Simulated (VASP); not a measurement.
# HfO2 (Fm-3m) in VASP: notebook

Runs on HfO2. Level: PBE+D3(BJ). Tasks: single point, relaxation of cell and atoms.

Program: VASP 6.6.1. These are calculated values, not measurements. Logs are shortened: lines on timing, memory, paths and dates and some standing lists are left out, and cuts for length are marked.

**1. The cell of the first run**

The structure is cubic, space group Fm-3m (No. 225). The conventional cell has a = 5.073 Å, b = 5.073 Å, c = 5.073 Å, α = 90.00°, β = 90.00°, γ = 90.00°. Within 2.9 Å of Hf (site symmetry m-3m) lie 8 O at 2.20 Å. Within 2.9 Å of O (site symmetry -43m) lie 4 Hf at 2.20 Å and 6 O at 2.54 Å.

**2. Single point, PBE+D3(BJ)**

INCAR reads:

```
SYSTEM = HfO2
  PREC = Accurate
  ENCUT = 600
  EDIFF = 1E-6
  ISMEAR = 0
  SIGMA = 0.02
  LREAL = .False.
  LASPH = .True.
  NELM = 120
  ALGO = Normal
  ISIF = 2
  LWAVE = .False.
  LCHARG = .False.
  GGA = PE
  IVDW = 12
  NBANDS = 18
  GGA_COMPAT = .False.
```

KPOINTS reads:

```
Automatic mesh
0
Gamma
  8 8 8
  0 0 0
```

POSCAR reads:

```
HfO2
1.0
    0.0000000000      2.5364422682      2.5364422682
    2.5364422682      0.0000000000      2.5364422682
    2.5364422682      2.5364422682      0.0000000000
Hf O
1 2
Direct
    0.0000000000      0.0000000000      0.0000000000
    0.2500000000      0.2500000000      0.2500000000
    0.7500000000      0.7500000000      0.7500000000
```

Potentials or basis: VASP PAW PBE potentials, release 64 (Hf_pv, O).

Launch:

```bash
$ cat potpaw_PBE.64/Hf_pv/POTCAR potpaw_PBE.64/O/POTCAR > POTCAR
$ mpirun -np 1 vasp_std > vasp.out
```

OUTCAR:

```text
SYSTEM = HfO2
   PREC = Accurate
   ENCUT = 600
   EDIFF = 1E-6
   ISMEAR = 0
   LREAL = .False.
   LASPH = .True.
   NELM = 120
   ISIF = 2
   GGA = PE
   IVDW = 12
 IVDW          = 12

 ion  position               nearest neighbor table
   1  0.000  0.000  0.000-   3 2.20   3 2.20   3 2.20   2 2.20   3 2.20   2 2.20   2 2.20   2 2.20

   2  0.250  0.250  0.250-   1 2.20   1 2.20   1 2.20   1 2.20
   3  0.750  0.750  0.750-   1 2.20   1 2.20   1 2.20   1 2.20

  LATTYP: Found a face centered cubic cell.
 ALAT       =     5.0728845364

  Lattice vectors:

 A1 = (   0.0000000000,   2.5364422682,   2.5364422682)
 A2 = (   2.5364422682,   0.0000000000,   2.5364422682)
 A3 = (   2.5364422682,   2.5364422682,   0.0000000000)

Analysis of symmetry for initial positions (statically):
=====================================================================
 Subroutine PRICEL returns:
 Original cell was already a primitive cell.

 Routine SETGRP: Setting up the symmetry group for a
 face centered cubic supercell.

 Subroutine GETGRP returns: Found 48 space group operations
 (whereof 48 operations were pure point group operations)
 out of a pool of 48 trial point group operations.

The static configuration has the point symmetry O_h .

Analysis of symmetry for dynamics (positions and initial velocities):
=====================================================================
 Subroutine PRICEL returns:
 Original cell was already a primitive cell.

 Routine SETGRP: Setting up the symmetry group for a
 face centered cubic supercell.

 Subroutine GETGRP returns: Found 48 space group operations
 (whereof 48 operations were pure point group operations)
 out of a pool of 48 trial point group operations.

The dynamic configuration has the point symmetry O_h .

 Subroutine INISYM returns: Found 48 space group operations
 (whereof 48 operations are pure point group operations),
 and found     1 'primitive' translations

----------------------------------------------------------------------------------------

                                     Primitive cell

  volume of cell :      32.6366

  direct lattice vectors                    reciprocal lattice vectors
     0.000000000  2.536442268  2.536442268    -0.197126505  0.197126505  0.197126505
     2.536442268  0.000000000  2.536442268     0.197126505 -0.197126505  0.197126505
     2.536442268  2.536442268  0.000000000     0.197126505  0.197126505 -0.197126505

  length of vectors
     3.587071056  3.587071056  3.587071056     0.341433123  0.341433123  0.341433123
[... 84 lines left out ...]
   LREAL  =      F    real-space projection
   EDIFFG = 0.1E-04   stopping-criterion for IOM
   NSW    =      0    number of steps for IOM
   IBRION =     -1    ionic relax: 0-MD 1-quasi-New 2-CG
   NFREE  =      0    steps in history (QN), initial steepest desc. (CG)
   ISIF   =      2    stress and relaxation
   ISYM   =      2    0-nonsym 1-usesym 2-fastsym
   POTIM  = 0.5000    time-step for ionic-motion
   TEBEG  =    0.0;   TEEND  =   0.0 temperature during run
   PSTRESS=    0.0 pullay stress
   NELECT =      22.0000    total number of electrons
   NUPDOWN=      -1.0000    fix difference up-down
   EMIN   =  10.00;   EMAX   =-10.00  energy-range for DOS
   EFERMI =   0.00;   METHOD = LEGACY
   ISMEAR =     0;   SIGMA  =   0.02  broadening in eV -4-tet -1-fermi 0-gaus
   EFERMI_NEDOS =   21; number of points for ismear=-14 and -15
   IALGO  =     38    algorithm
   IMIX   =      4    mixing-type and parameters
     AMIX     =   0.40;   BMIX     =  1.00
     AMIX_MAG =   1.60;   BMIX_MAG =  1.00
  volume/ion in A,a.u.               =      10.88        73.41
  Fermi-wavevector in a.u.,A,eV,Ry     =   1.435426  2.712561 28.034086  2.060447
  Thomas-Fermi vector in A             =   2.554726
   LORBIT       =      0    0 simple, 1 ext, 2 COOP (PROOUT), +10 PAW based schemes
   GGA     = PE    functional components
   LHFCALC =     F    Hartree Fock is set to
   AEXX    =    0.0000 exact exchange contribution
   IVDW    =    12    specifies the selected vdW correction
   LEPSILON=     F    determine dielectric tensor
   LRPA    =     F    only Hartree local field effects (RPA)
 non-spin polarized calculation
 Gauss-broadening in eV      SIGMA  =   0.02
  energy-cutoff  :      600.00
  volume of cell :       32.64
 maximum number of plane-waves:      1106
 NGX is ok and might be reduce to    30
   NGX = 15   NGY = 15   NGZ = 15

 number of electron      21.9999996 magnetization

 Free energy of the ion-electron system (eV)
  ---------------------------------------------------
  ext. energy  EPLUGINS =         0.00000000
  ---------------------------------------------------
  free energy    TOTEN  =       -30.25367609 eV

  energy without entropy =      -30.25367609  energy(sigma->0) =      -30.25367609

 E-fermi :   4.4680     XC(G=0): -11.8292

 val. band max:        4.2622486577   @ k =   0.5000   0.5000   0.0000
 cond. band min:       8.0607706901   @ k =   0.5000   0.5000   0.0000
 fundamental gap:      3.7985220324
 Fermi energy:         4.4679953832

 k-point     1 :       0.0000    0.0000    0.0000
  band No.  band energies     occupation
      1     -25.4315      2.00000
      2     -25.4315      2.00000
      3     -25.4315      2.00000
      4     -14.4581      2.00000
      5     -11.4348      2.00000
      6      -1.0692      2.00000
[... 481 lines left out ...]
      5     -12.3243      2.00000
      6      -0.5552      2.00000
[... 10 lines left out ...]
     17      15.2424      0.00000
     18      17.3019      0.00000

 [... further k-points ...]

------------------------ aborting loop because EDIFF is reached ----------------------------------------

 Edisp (eV)   -0.71734

 E8    (eV) :    -0.3133

  FORCE on cell =-STRESS in cart. coord.  units (eV):
  Direction    XX          YY          ZZ          XY          YZ          ZX
  --------------------------------------------------------------------------------------
  -------------------------------------------------------------------------------------
  Total      -0.81841    -0.81841    -0.81841     0.00000     0.00000     0.00000
  in kB     -40.17697   -40.17697   -40.17697     0.00000     0.00000     0.00000
  external pressure =      -40.18 kB  Pullay stress =        0.00 kB

 VOLUME and BASIS-vectors are now :
 -----------------------------------------------------------------------------
  energy-cutoff  :      600.00
  volume of cell :       32.64
      direct lattice vectors                 reciprocal lattice vectors
     0.000000000  2.536442268  2.536442268    -0.197126505  0.197126505  0.197126505
     2.536442268  0.000000000  2.536442268     0.197126505 -0.197126505  0.197126505
     2.536442268  2.536442268  0.000000000     0.197126505  0.197126505 -0.197126505

 POSITION                                       TOTAL-FORCE (eV/Angst)
 -----------------------------------------------------------------------------------
      0.00000      0.00000      0.00000         0.000000      0.000000      0.000000
      1.26822      1.26822      1.26822        -0.000000     -0.000000     -0.000000
      3.80466      3.80466      3.80466         0.000000      0.000000      0.000000
 -----------------------------------------------------------------------------------
    total drift:                                0.000000     -0.000000      0.000000

  FREE ENERGIE OF THE ION-ELECTRON SYSTEM (eV)
  ---------------------------------------------------
  free  energy   TOTEN  =       -30.9710167586 eV

  energy  without entropy=      -30.9710167586  energy(sigma->0) =      -30.97101676
```

OSZICAR:

```text
N       E                     dE             d eps       ncg     rms          rms(c)
DAV:   1     0.974151430978E+02    0.97415E+02   -0.13713E+04  1044   0.135E+03
DAV:   2    -0.316805772512E+02   -0.12910E+03   -0.12474E+03  1368   0.298E+02
DAV:   3    -0.360059673138E+02   -0.43254E+01   -0.43115E+01  1214   0.482E+01
DAV:   4    -0.360304431612E+02   -0.24476E-01   -0.24469E-01  1284   0.405E+00
DAV:   5    -0.360305842148E+02   -0.14105E-03   -0.14105E-03  1170   0.295E-01    0.477E+01
DAV:   6    -0.303869791908E+02    0.56436E+01   -0.20208E+01  1066   0.324E+01    0.414E+01
DAV:   7    -0.302914567588E+02    0.95522E-01   -0.67045E-01  1196   0.678E+00    0.291E+01
DAV:   8    -0.302763483345E+02    0.15108E-01   -0.29708E-01  1130   0.501E+00    0.974E+00
DAV:   9    -0.302534158966E+02    0.22932E-01   -0.69639E-02  1098   0.224E+00    0.267E+00
DAV:  10    -0.302536211188E+02   -0.20522E-03   -0.34299E-03  1162   0.445E-01    0.181E-01
DAV:  11    -0.302536624170E+02   -0.41298E-04   -0.17689E-04  1186   0.115E-01    0.209E-01
DAV:  12    -0.302536751602E+02   -0.12743E-04   -0.37637E-05  1152   0.413E-02    0.129E-02
DAV:  13    -0.302536760862E+02   -0.92593E-06   -0.14271E-06  1142   0.910E-03
   1 F= -.30971017E+02 E0= -.30971017E+02  d E =-.723154E-50
```

stdout:

```text
POSCAR found type information on POSCAR HfO
 POSCAR found :  2 types and       3 ions
 scaLAPACK will be used
 LDA part: xc-table for (Slater+PW92), standard interpolation
 POSCAR, INCAR and KPOINTS ok, starting setup
 FFT: planning ... GRIDC
 FFT: planning ... GRID_SOFT
 FFT: planning ... GRID
 WAVECAR not read
 entering main loop
```

Wall time 20 s (1 thread of Intel Xeon 8481C, shared host); peak memory 0.19 GiB.

Results:

| Quantity | Value |
| --- | --- |
| Free energy | -30.9710 eV |
| Pressure | -4.0 GPa |
| Band gap on the k mesh | 3.80 eV |
| Dispersion energy per atom | -0.239 eV |

Levels at points of the mesh, in eV from the valence-band top:
```
           k point  band 8  band 9  band 10  band 11  band 12  band 13  band 14  band 15
(0.00, 0.00, 0.00)   -5.33   -0.61    -0.61    -0.61     3.88     3.88     5.82    10.40
(0.50, 0.00, 0.00)   -3.04   -2.72    -1.83    -1.83     4.60     4.60     6.97     9.06
(0.50, 0.50, 0.00)   -3.46   -1.52    -1.52     0.00     3.80     5.50     6.62     8.15
```

Caveat: the cell stands under tension; spin-orbit coupling is left out, which moves the levels of the heavy elements. PBE gaps usually lie below the measured ones, often by a third to a half.

**3. Relaxation of cell and atoms, PBE+D3(BJ)**

This run uses another cell than the first one, of 11.15 Å³/atom.

INCAR reads:

```
SYSTEM = HfO2
PREC = Accurate
ENCUT = 600
EDIFF = 1E-7
ISMEAR = 0
SIGMA = 0.02
LREAL = .FALSE.
LASPH = .TRUE.
NELM = 120
ALGO = Normal
ISIF = 3
LWAVE = .FALSE.
LCHARG = .FALSE.
GGA = PE
IVDW = 12
IBRION = 2
NSW = 100
EDIFFG = -0.002
GGA_COMPAT = .FALSE.
NELMIN = 4
```

KPOINTS reads:

```
Automatic mesh
0
G
  8 8 8
  0 0 0
```

POSCAR reads:

```
HfO2
1.0
    0.0000000000      2.5575000000      2.5575000000
    2.5575000000      0.0000000000      2.5575000000
    2.5575000000      2.5575000000      0.0000000000
Hf O
1 2
Direct
    0.0000000000      0.0000000000      0.0000000000
    0.2500000000      0.2500000000      0.2500000000
    0.7500000000      0.7500000000      0.7500000000
```

Potentials or basis: VASP PAW PBE potentials, release 64 (Hf_pv, O).

Launch:

```bash
$ cat potpaw_PBE.64/Hf_pv/POTCAR potpaw_PBE.64/O/POTCAR > POTCAR
$ mpirun -np 1 vasp_std > vasp.out
```

OUTCAR:

```text
SYSTEM = HfO2
   PREC = Accurate
   ENCUT = 600
   EDIFF = 1E-7
   ISMEAR = 0
   LREAL = .FALSE.
   LASPH = .TRUE.
   NELM = 120
   ISIF = 3
   GGA = PE
   IVDW = 12
   IBRION = 2
   NSW = 100
   EDIFFG = -0.002
   NELMIN = 4
 IVDW          = 12

 ion  position               nearest neighbor table
   1  0.000  0.000  0.000-   3 2.21   3 2.21   3 2.21   2 2.21   3 2.21   2 2.21   2 2.21   2 2.21

   2  0.250  0.250  0.250-   1 2.21   1 2.21   1 2.21   1 2.21
   3  0.750  0.750  0.750-   1 2.21   1 2.21   1 2.21   1 2.21

  LATTYP: Found a face centered cubic cell.
 ALAT       =     5.1150000000

  Lattice vectors:

 A1 = (   0.0000000000,   2.5575000000,   2.5575000000)
 A2 = (   2.5575000000,   0.0000000000,   2.5575000000)
 A3 = (   2.5575000000,   2.5575000000,   0.0000000000)

Analysis of symmetry for initial positions (statically):
=====================================================================
 Subroutine PRICEL returns:
 Original cell was already a primitive cell.

 Routine SETGRP: Setting up the symmetry group for a
 face centered cubic supercell.

 Subroutine GETGRP returns: Found 48 space group operations
 (whereof 48 operations were pure point group operations)
 out of a pool of 48 trial point group operations.

The static configuration has the point symmetry O_h .

Analysis of symmetry for dynamics (positions and initial velocities):
=====================================================================
 Subroutine PRICEL returns:
 Original cell was already a primitive cell.

 Routine SETGRP: Setting up the symmetry group for a
 face centered cubic supercell.

 Subroutine GETGRP returns: Found 48 space group operations
 (whereof 48 operations were pure point group operations)
 out of a pool of 48 trial point group operations.

The dynamic configuration has the point symmetry O_h .

 Subroutine INISYM returns: Found 48 space group operations
 (whereof 48 operations are pure point group operations),
 and found     1 'primitive' translations

----------------------------------------------------------------------------------------

[... 111 lines left out ...]
   IALGO  =     38    algorithm
   IMIX   =      4    mixing-type and parameters
     AMIX     =   0.40;   BMIX     =  1.00
     AMIX_MAG =   1.60;   BMIX_MAG =  1.00
  volume/ion in A,a.u.               =      11.15        75.26
  Fermi-wavevector in a.u.,A,eV,Ry     =   1.423607  2.690227 27.574337  2.026657
  Thomas-Fermi vector in A             =   2.544186
   LORBIT       =      0    0 simple, 1 ext, 2 COOP (PROOUT), +10 PAW based schemes
   GGA     = PE    functional components
   LHFCALC =     F    Hartree Fock is set to
   AEXX    =    0.0000 exact exchange contribution
   IVDW    =    12    specifies the selected vdW correction
   LEPSILON=     F    determine dielectric tensor
   LRPA    =     F    only Hartree local field effects (RPA)
 conjugate gradient relaxation of ions
 non-spin polarized calculation
 Gauss-broadening in eV      SIGMA  =   0.02
  energy-cutoff  :      600.00
  volume of cell :       33.46
 maximum number of plane-waves:      1139
 NGX is ok and might be reduce to    30
   NGX = 15   NGY = 15   NGZ = 15

--------------------------------------- Ionic step        1  -------------------------------------------

 number of electron      21.9999993 magnetization

 Free energy of the ion-electron system (eV)
  ---------------------------------------------------
  ext. energy  EPLUGINS =         0.00000000
  ---------------------------------------------------
  free energy    TOTEN  =       -30.23879698 eV

  energy without entropy =      -30.23879698  energy(sigma->0) =      -30.23879698

------------------------ aborting loop because EDIFF is reached ----------------------------------------

 Edisp (eV)   -0.69884

 E8    (eV) :    -0.3050
[... 196 lines left out ...]
--------------------------------------- Ionic step        6  -------------------------------------------

 number of electron      21.9999999 magnetization

 Free energy of the ion-electron system (eV)
  ---------------------------------------------------
  ext. energy  EPLUGINS =         0.00000000
  ---------------------------------------------------
  free energy    TOTEN  =       -30.25038900 eV

  energy without entropy =      -30.25038900  energy(sigma->0) =      -30.25038900

 E-fermi :   4.5406     XC(G=0): -11.9157

 val. band max:        4.4011856675   @ k =   0.5000   0.5000   0.0000
 cond. band min:       8.2437372064   @ k =   0.5000   0.5000   0.0000
 fundamental gap:      3.8425515389
 Fermi energy:         4.5406090339

 k-point     1 :       0.0000    0.0000    0.0000
  band No.  band energies     occupation
      1     -25.2177      2.00000
      2     -25.2177      2.00000
      3     -25.2177      2.00000
      4     -14.4204      2.00000
      5     -11.3155      2.00000
      6      -1.0301      2.00000
      7      -1.0301      2.00000
      8      -1.0301      2.00000
      9       3.7869      2.00000
     10       3.7869      2.00000
     11       3.7869      2.00000
     12       8.3191      0.00000
     13       8.3191      0.00000
     14      10.3562      0.00000
[... 401 lines left out ...]
      2     -25.4038      2.00000
      3     -25.3002      2.00000
      4     -12.7908      2.00000
      5     -12.2109      2.00000
      6      -0.4961      2.00000
      7      -0.1284      2.00000
      8       0.8317      2.00000
      9       2.1575      2.00000
     10       3.0295      2.00000
     11       3.1423      2.00000
     12       9.0585      0.00000
     13       9.4754      0.00000
     14      11.5345      0.00000
     15      12.6276      0.00000

 [... further k-points ...]

------------------------ aborting loop because EDIFF is reached ----------------------------------------

 Edisp (eV)   -0.72966

 E8    (eV) :    -0.3188
[... 26 lines left out ...]
  FREE ENERGIE OF THE ION-ELECTRON SYSTEM (eV)
  ---------------------------------------------------
  free  energy   TOTEN  =       -30.9800496940 eV

  energy  without entropy=      -30.9800496940  energy(sigma->0) =      -30.98004969

 reached required accuracy - stopping structural energy minimisation
```

Run time: 63 s. Hardware: 1 thread of Intel Xeon 8481C, shared host; peak memory 0.19 GiB.

What came out:

- Free energy: -30.9800 eV
- Relaxed volume: 10.70 Å³/atom
- Relaxed cell: a = 3.568 Å, b = 3.568 Å, c = 3.568 Å, α = 60.00°, β = 60.00°, γ = 60.00°
- Space group after relaxing (to 0.1 Å): Fm-3m (No. 225)
- Energy gained by relaxing: 14.1 meV/atom
- Ionic steps: 6
- Pressure after relaxing: 0.0 GPa
- Band gap on the k mesh: 3.84 eV
- Dispersion energy per atom: -0.243 eV

The path:
```csv
step,energy change (eV),largest force (eV/Å),pressure (GPa),volume (Å³)
1,0.0000,0.0000,-9.76,33.46
2,0.0529,0.0000,17.48,30.27
3,-0.0424,0.0000,-0.09,32.13
4,-0.0424,0.0000,0.05,32.11
5,-0.0424,0.0000,-0.06,32.12
6,-0.0424,0.0000,0.01,32.11
```

Final structure:
```cif
data_structure
_symmetry_space_group_name_H-M 'P 1'
_symmetry_Int_Tables_number 1
_cell_length_a 3.5678
_cell_length_b 3.5678
_cell_length_c 3.5678
_cell_angle_alpha 60.000
_cell_angle_beta 60.000
_cell_angle_gamma 60.000
_cell_volume 32.11
loop_
_atom_site_label
_atom_site_type_symbol
_atom_site_fract_x
_atom_site_fract_y
_atom_site_fract_z
_atom_site_occupancy
Hf1 Hf 0.00000 0.00000 0.00000 1
O1 O 0.25000 0.25000 0.25000 1
O2 O 0.75000 0.75000 0.75000 1
```

Caveat: spin-orbit coupling is left out, which moves the levels of the heavy elements. A k mesh can miss the band edges.
